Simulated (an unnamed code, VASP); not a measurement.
**Ru: VASP beside the unnamed code**

```xyz
2
Lattice="2.5740 0.0000 0.0000 -1.2870 2.2292 0.0000 0.0000 0.0000 4.1699" Properties=species:S:1:pos:R:3 pbc="T T T"
Ru    0.0000    1.4861    1.0425
Ru    1.2870    0.7431    3.1275
```

Alike in both runs: task relaxation of cell and atoms; functional PBE; k mesh 16 × 16 × 9; occupations fermi-dirac, width 0.05 eV; no spin polarisation.

```csv
,VASP,unnamed code
version,VASP 6.6.1,unnamed code
potentials or method,"VASP PAW PBE potentials, release 64 (Ru_pv)","PAW with the unnamed code's default frozen-core files, scalar-relativistic"
plane-wave cutoff (eV),600,420
valence electrons in the cell,28,32
```

VASP gave:

```
relaxed volume (Å³/atom)                                     : 13.76
relaxed cell length with the largest relative difference (Å) : 2.722
```

Q: Which values does the unnamed code return?

A: Relaxed volume (Å³/atom): 13.77; relaxed cell length with the largest relative difference (Å): 2.723.

VASP's potentials hold 28 valence electrons a cell and the unnamed code's 32, so a difference there can come from the potentials and not from the codes.

Noted on VASP's run: the volume moved by over 15 %.

Cost of the runs:

- unnamed code: 26 s of wall time on 1 thread of an Arm Neoverse V1, started by `dft run input.yaml --threads 1 --pin off --max-ram 2048MiB --backend cpu --events-out ev --progress --plain --runs-dir out`.

Each time is that of a single run on a host shared with other jobs, which can slow it. The unnamed code's time covers its whole relaxation, of 8 steps. The unnamed code was a development build.
